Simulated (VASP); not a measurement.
# TaN (P3m1) in VASP: single point with LDA

Aim: the single point of TaN with LDA.

Program: VASP 6.6.1. These are calculated values, not measurements. Logs are shortened: lines on timing, memory, paths and dates and some standing lists are left out, and cuts for length are marked.

## Step 1: The cell of the first run

Symmetry: P3m1, No. 156, trigonal system. Conventional cell: a = 2.940 Å, b = 2.940 Å, c = 2.890 Å, α = 90.00°, β = 90.00°, γ = 120.00°. Ta (site symmetry 3m) has 6 N at 2.17 to 2.30 Å and 8 Ta at 2.89 to 2.94 Å within 3.0 Å. Within 3.0 Å of N (site symmetry 3m) lie 6 Ta at 2.17 to 2.30 Å and 8 N at 2.89 to 2.94 Å.

## Step 2: Single point, LDA

File INCAR:

```
SYSTEM = TaN
PREC     = Accurate       ! precision mode
ENCUT    = 600            ! plane-wave cutoff, eV
EDIFF    = 1E-6           ! SCF threshold, eV
ISMEAR   = -1             ! smearing method
SIGMA    = 0.1            ! smearing width, eV
LREAL    = .False.        ! projectors in reciprocal space
LASPH    = .True.         ! aspherical terms in the spheres
NELM     = 120            ! most SCF steps
ALGO     = Normal         ! electronic algorithm
ISIF     = 2              ! what is computed and relaxed
LWAVE    = .False.        ! write WAVECAR
LCHARG   = .False.        ! write CHGCAR
NBANDS   = 15             ! bands
GGA_COMPAT= .False.
```

File KPOINTS:

```
Automatic mesh
0
Gamma
  15 15 13
  0 0 0
```

File POSCAR:

```
TaN
1.0
    2.9399421781      0.0000000000      0.0000000000
   -1.4699710891      2.5460646119      0.0000000000
    0.0000000000      0.0000000000      2.8901750800
Ta N
1 1
Direct
    0.0000000000      0.0000000000      0.5345999800
    0.6666666700      0.3333333300      0.0000000000
```

Potentials or basis: VASP PAW LDA potentials, release 64 (Ta_pv, N).

Launch:

```
$ cat potpaw_LDA.64/Ta_pv/POTCAR potpaw_LDA.64/N/POTCAR > POTCAR
$ mpirun -np 1 vasp_std > vasp.out
```

OUTCAR:

```text
SYSTEM = TaN
   PREC = Accurate
   ENCUT = 600
   EDIFF = 1E-6
   ISMEAR = -1
   LREAL = .False.
   LASPH = .True.
   NELM = 120
   ISIF = 2

 ion  position               nearest neighbor table
   1  0.000  0.000  0.535-   2 2.17   2 2.17   2 2.17   2 2.30   2 2.30   2 2.30
   2  0.667  0.333  0.000-   1 2.17   1 2.17   1 2.17   1 2.30   1 2.30   1 2.30

  LATTYP: Found a hexagonal cell.
 ALAT       =     2.9399421781
 C/A-ratio  =     0.9830720827

  Lattice vectors:

 A1 = (   2.9399421781,   0.0000000000,   0.0000000000)
 A2 = (  -1.4699710891,   2.5460646119,   0.0000000000)
 A3 = (   0.0000000000,   0.0000000000,   2.8901750800)

Analysis of symmetry for initial positions (statically):
=====================================================================
 Subroutine PRICEL returns:
 Original cell was already a primitive cell.

 Routine SETGRP: Setting up the symmetry group for a
 hexagonal supercell.

 Subroutine GETGRP returns: Found  6 space group operations
 (whereof  6 operations were pure point group operations)
 out of a pool of 24 trial point group operations.

The static configuration has the point symmetry C_3v.

Analysis of symmetry for dynamics (positions and initial velocities):
=====================================================================
 Subroutine PRICEL returns:
 Original cell was already a primitive cell.

 Routine SETGRP: Setting up the symmetry group for a
 hexagonal supercell.

 Subroutine GETGRP returns: Found  6 space group operations
 (whereof  6 operations were pure point group operations)
 out of a pool of 24 trial point group operations.

The dynamic configuration has the point symmetry C_3v.

 Subroutine INISYM returns: Found  6 space group operations
 (whereof  6 operations are pure point group operations),
 and found     1 'primitive' translations

----------------------------------------------------------------------------------------

                                     Primitive cell

  volume of cell :      21.6338

  direct lattice vectors                    reciprocal lattice vectors
     2.939942178  0.000000000  0.000000000     0.340142744  0.196381505  0.000000000
    -1.469971089  2.546064612  0.000000000     0.000000000  0.392763010  0.000000000
     0.000000000  0.000000000  2.890175080     0.000000000  0.000000000  0.345999800

  length of vectors
     2.939942178  2.939942178  2.890175080     0.392763010  0.392763010  0.345999800

  position of ions in fractional coordinates (direct lattice)
     0.000000000  0.000000000  0.534599980
     0.666666670  0.333333330  0.000000000

  ion indices of the primitive-cell ions
   primitive index   ion index
                 1           1
                 2           2

----------------------------------------------------------------------------------------

 KPOINTS: Automatic mesh

Automatic generation of k-mesh.
 Grid dimensions read from file:
 generate k-points for:   15   15   13

 Generating k-lattice:

  Cartesian coordinates                     Fractional coordinates (reciprocal lattice)
     0.022676183  0.013092100  0.000000000     0.066666667 -0.000000000  0.000000000
     0.000000000  0.026184201  0.000000000     0.000000000  0.066666667  0.000000000
     0.000000000  0.000000000  0.026615369     0.000000000  0.000000000  0.076923077

  Length of vectors
     0.026184201  0.026184201  0.026615369

  Shift w.r.t. Gamma in fractional coordinates (k-lattice)
     0.000000000  0.000000000  0.000000000

 Subroutine IBZKPT returns following result:
 ===========================================

 Found    303 irreducible k-points:

 Following reciprocal coordinates:
            Coordinates               Weight
  0.000000  0.000000  0.000000      1.000000
  0.066667  0.000000  0.000000      6.000000
  0.133333  0.000000  0.000000      6.000000
  0.200000  0.000000  0.000000      6.000000
  0.266667  0.000000  0.000000      6.000000
  0.333333  0.000000  0.000000      6.000000
[... 16 lines left out ...]
  0.333333  0.200000  0.000000     12.000000
  0.400000  0.200000  0.000000      6.000000
 [... further k-points ...]
   k-points           NKPTS =    303   k-points in BZ     NKDIM =    303   number of bands    NBANDS=     15
   number of dos      NEDOS =    301   number of ions     NIONS =      2
   total plane-waves  NPLWV =  13824
   dimension x,y,z NGX =    24 NGY =   24 NGZ =   24
   dimension x,y,z NGXF=    48 NGYF=   48 NGZF=   48
   ions per type =               1   1
   NGX,Y,Z   is equivalent  to a cutoff of  13.57, 13.57, 13.81 a.u.
   NGXF,Y,Z  is equivalent  to a cutoff of  27.14, 27.14, 27.61 a.u.
 SYSTEM =  TaN
   PREC   = accura    normal or accurate (medium, high low for compatibility)
   ISTART =      0    job   : 0-new  1-cont  2-samecut
   ICHARG =      2    charge: 1-file 2-atom 10-const
   ISPIN  =      1    spin polarized calculation?
   LNONCOLLINEAR =      F non collinear calculations
   LSORBIT =      F    spin-orbit coupling
   LASPH  =      T    aspherical Exc in radial PAW
   ENCUT  =  600.0 eV  44.10 Ry    6.64 a.u.   5.87  5.87  5.77*2*pi/ulx,y,z
   NELM   =    120;   NELMIN=  2; NELMDL= -5     # of ELM steps
   EDIFF  = 0.1E-05   stopping-criterion for ELM
   LREAL  =      F    real-space projection
   EDIFFG = 0.1E-04   stopping-criterion for IOM
   NSW    =      0    number of steps for IOM
   IBRION =     -1    ionic relax: 0-MD 1-quasi-New 2-CG
   NFREE  =      0    steps in history (QN), initial steepest desc. (CG)
   ISIF   =      2    stress and relaxation
   ISYM   =      2    0-nonsym 1-usesym 2-fastsym
   POTIM  = 0.5000    time-step for ionic-motion
   TEBEG  =    0.0;   TEEND  =   0.0 temperature during run
   PSTRESS=    0.0 pullay stress
   NELECT =      16.0000    total number of electrons
   NUPDOWN=      -1.0000    fix difference up-down
   EMIN   =  10.00;   EMAX   =-10.00  energy-range for DOS
   EFERMI =   0.00;   METHOD = LEGACY
   ISMEAR =    -1;   SIGMA  =   0.10  broadening in eV -4-tet -1-fermi 0-gaus
   EFERMI_NEDOS =   21; number of points for ismear=-14 and -15
   IALGO  =     38    algorithm
   IMIX   =      4    mixing-type and parameters
     AMIX     =   0.40;   BMIX     =  1.00
     AMIX_MAG =   1.60;   BMIX_MAG =  1.00
  volume/ion in A,a.u.               =      10.82        73.00
  Fermi-wavevector in a.u.,A,eV,Ry     =   1.480485  2.797711 29.821741  2.191836
  Thomas-Fermi vector in A             =   2.594513
   LORBIT       =      0    0 simple, 1 ext, 2 COOP (PROOUT), +10 PAW based schemes
   GGA     = CA    functional components
   LHFCALC =     F    Hartree Fock is set to
   AEXX    =    0.0000 exact exchange contribution
   IVDW    =     0    specifies the selected vdW correction
   LEPSILON=     F    determine dielectric tensor
   LRPA    =     F    only Hartree local field effects (RPA)
 non-spin polarized calculation
  energy-cutoff  :      600.00
  volume of cell :       21.63
 maximum number of plane-waves:       734
   NGX = 11   NGY = 11   NGZ = 11

 number of electron      16.0000002 magnetization

 Free energy of the ion-electron system (eV)
  ---------------------------------------------------
  ext. energy  EPLUGINS =         0.00000000
  ---------------------------------------------------
  free energy    TOTEN  =       -24.63020984 eV

  energy without entropy =      -24.62712168  energy(sigma->0) =      -24.62866576

 E-fermi :   8.0679     XC(G=0): -13.5566

 val. band max:        8.0039754891   @ k =   0.0000   0.0000   0.4615
 cond. band min:       8.1154820887   @ k =   0.0000   0.0000   0.3846
 fundamental gap:      0.1115065996
 Fermi energy:         8.0678560645

 k-point     1 :       0.0000    0.0000    0.0000
  band No.  band energies     occupation
      1     -26.5660      2.00000
      2     -26.2964      2.00000
      3     -26.2964      2.00000
      4      -9.4375      2.00000
      5       3.4857      2.00000
      6       3.4857      2.00000
      7       3.5333      2.00000
      8       5.5817      2.00000
      9      10.4121      0.00000
     10      11.4271      0.00000
     11      11.4271      0.00000
     12      12.2583      0.00000
     13      12.2583      0.00000
     14      20.4539      0.00000
     15      20.9857      0.00000

 k-point     2 :       0.0667    0.0000    0.0000
  band No.  band energies     occupation
      1     -26.5599      2.00000
      2     -26.3457      2.00000
      3     -26.3069      2.00000
      4      -9.3435      2.00000
      5       3.1490      2.00000
      6       3.5570      2.00000
      7       3.7011      2.00000
      8       5.4747      2.00000
      9      10.7320      0.00000
     10      11.2748      0.00000
     11      11.4174      0.00000
     12      12.2349      0.00000
     13      12.3445      0.00000
     14      20.4565      0.00000
     15      21.0103      0.00000

 k-point     3 :       0.1333    0.0000    0.0000
  band No.  band energies     occupation
      1     -26.5437      2.00000
      2     -26.4814      2.00000
      3     -26.3365      2.00000
      4      -9.0764      2.00000
      5       2.5096      2.00000
      6       3.7553      2.00000
      7       3.9214      2.00000
      8       5.2256      2.00000
      9      10.7919      0.00000
     10      11.3980      0.00000
     11      11.5819      0.00000
     12      12.1837      0.00000
     13      12.6224      0.00000
     14      20.4613      0.00000
     15      21.0499      0.00000
[... 343 lines left out ...]
 k-point    23 :       0.3333    0.2000    0.0000
  band No.  band energies     occupation
      1     -27.2068      2.00000
      2     -26.7444      2.00000
      3     -26.4123      2.00000
      4      -6.9757      2.00000
      5       0.3027      2.00000
      6       2.9771      2.00000
      7       3.2056      2.00000
      8       6.7407      2.00000
      9       9.5359      0.00000
     10      10.0436      0.00000
     11      12.0345      0.00000
     12      14.9337      0.00000
     13      18.1921      0.00000
     14      20.4474      0.00000
     15      20.8767      0.00000

 k-point    24 :       0.4000    0.2000    0.0000
  band No.  band energies     occupation
      1     -27.2264      2.00000
      2     -26.7683      2.00000
      3     -26.4071      2.00000
      4      -6.8806      2.00000
      5       0.2733      2.00000
      6       2.8947      2.00000
      7       3.1156      2.00000
      8       6.8059      1.99999
      9       9.5199      0.00000
     10      10.6029      0.00000
     11      11.3502      0.00000
     12      15.0359      0.00000
     13      19.2099      0.00000
     14      20.1008      0.00000
     15      20.5252      0.00000

 [... further k-points ...]
[... 5 lines left out ...]
  --------------------------------------------------------------------------------------
  -------------------------------------------------------------------------------------
  Total       -1.1441116     -1.1441116     -1.3958632      0.0000000     -0.0000000      0.0000000
  in kB      -84.7318347    -84.7318347   -103.3763226      0.0000000     -0.0000000      0.0000000
  external PRESSURE =     -90.9466640 kB  Pullay stress =       0.0000000 kB

 VOLUME and BASIS-vectors are now :
 -----------------------------------------------------------------------------
  energy-cutoff  :      600.00
  volume of cell :       21.63
      direct lattice vectors                 reciprocal lattice vectors
     2.939942178  0.000000000  0.000000000     0.340142744  0.196381505  0.000000000
    -1.469971089  2.546064612  0.000000000     0.000000000  0.392763010  0.000000000
     0.000000000  0.000000000  2.890175080     0.000000000  0.000000000  0.345999800

 POSITION                                       TOTAL-FORCE (eV/Angst)
 -----------------------------------------------------------------------------------
      0.00000      0.00000      1.54509        -0.000000     -0.000000     -1.348638
      1.46997      0.84869      0.00000         0.000000      0.000000      1.348638
 -----------------------------------------------------------------------------------
    total drift:                               -0.000009      0.000005      0.000010

  FREE ENERGIE OF THE ION-ELECTRON SYSTEM (eV)
  ---------------------------------------------------
  free  energy   TOTEN  =       -24.6302098440 eV

  energy  without entropy=      -24.6271216774  energy(sigma->0) =      -24.62866576
```

Run time: 84 s. Hardware: 1 thread of Intel Xeon (Emerald Rapids), shared host; peak memory 0.23 GiB.

What came out:

- Free energy: -24.6302 eV
- Pressure: -9.1 GPa
- Largest force: 1.349 eV/Å
- Band gap on the k mesh: zero (bands 8 and 9 overlap by 0.44 eV)

Forces in eV/Å, atoms in the order of the input:
```
Ta   0.000  0.000 -1.349
N    0.000  0.000  1.349
```

Caveat: the cell stands under tension; spin-orbit coupling is left out, which moves the levels of the heavy elements; forces of over 1 eV/Å act on the atoms, so gaps and moduli don't describe the material at rest.

The gap in the log of VASP goes by the Fermi energy; the results here count the filled bands.